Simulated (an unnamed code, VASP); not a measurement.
## BaTe in VASP and in the unnamed code

File INCAR:

```
PREC = Accurate
ENCUT = 500
EDIFF = 1E-7
ISMEAR = 0
SIGMA = 0.1
LREAL = F
LASPH = T
NELM = 120
ALGO = Normal
ISIF = 3
LWAVE = F
LCHARG = F
GGA = PE
IBRION = 2
NSW = 90
EDIFFG = -0.04
GGA_COMPAT = F
NELMIN = 4
```

KPOINTS

```
Automatic mesh
0
Gamma
  6 6 4
```

POSCAR

```
BaTe
1.0
    4.0877338100      0.0000000000      0.0000000000
   -2.0438669000      3.5400813200      0.0000000000
    0.0000000000      0.0000000000      4.7200733000
Ba Te
1 1
Direct
    0.3333333300      0.6666666700      0.0000000000
    0.6666666700      0.3333333300      0.5000000000
```

Input for the unnamed code:

```yaml
crystal:
  lattice:
    - [4.08773381, 0.0, 0.0]
    - [-2.0438669, 3.54008132, 0.0]
    - [0.0, 0.0, 4.7200733]
  atoms:
    - { symbol: Ba, position: [0.33333333, 0.66666667, 0.0] }
    - { symbol: Te, position: [0.66666667, 0.33333333, 0.5] }
basis:
  ecutwfc: 420
kpoints:
  mp_grid: { grid: [6, 6, 4] }
hamiltonian:
  xc: pbe
scf:
  occupations: { method: gaussian, width: 0.1 }
  lower_state_search: "off"
output:
  forces: true
  stress: true
  eigenvalues: true
relax:
  adjacent_minimum: "off"
  f_tol: 0.04
  max_steps: 70
  cell: { stress_tol: 0.4 }
```

Alike in both runs: task relaxation of cell and atoms; functional PBE; k mesh 6 × 6 × 4; occupations gaussian, width 0.1 eV; no spin polarisation.

|  | VASP | unnamed code |
| --- | --- | --- |
| version | VASP 6.6.1 | unnamed code |
| potentials or method | VASP PAW PBE potentials, release 64 (Ba_sv, Te), cutoff 500 eV | scalar-relativistic, plane waves, PAW |
| valence electrons in the cell | 16 | 26 |

|  | VASP | unnamed code | unnamed code less VASP |
| --- | --- | --- | --- |
| gap on the k mesh at the Fermi level, each at its own relaxed structure (eV) | 1.50 | 1.53 | +0.030 |
| relaxed volume (Å³/atom) | 44.62 | 44.01 | -0.609 |
| relaxed cell length with the largest relative difference (Å) | 4.820 | 4.797 | -0.0227 |

VASP's potentials hold 16 valence electrons a cell and the unnamed code's 26, so a difference there can come from the potentials and not from the codes.

Spin-orbit coupling is off throughout. Noted on VASP's run: the volume moved by over 15 %.

Time and hardware:

- unnamed code: 15 s of wall time on 1 thread of an Intel Xeon 6975P-C (Granite Rapids), started by `dft run input.yaml --threads 1 --pin off --max-ram 2560MiB --backend cpu --events-out ev --progress --plain --runs-dir out`.

Each time is that of a single run on a shared host, so it is rough. The unnamed code's time covers its whole relaxation, of 8 steps. The unnamed code was a development build.
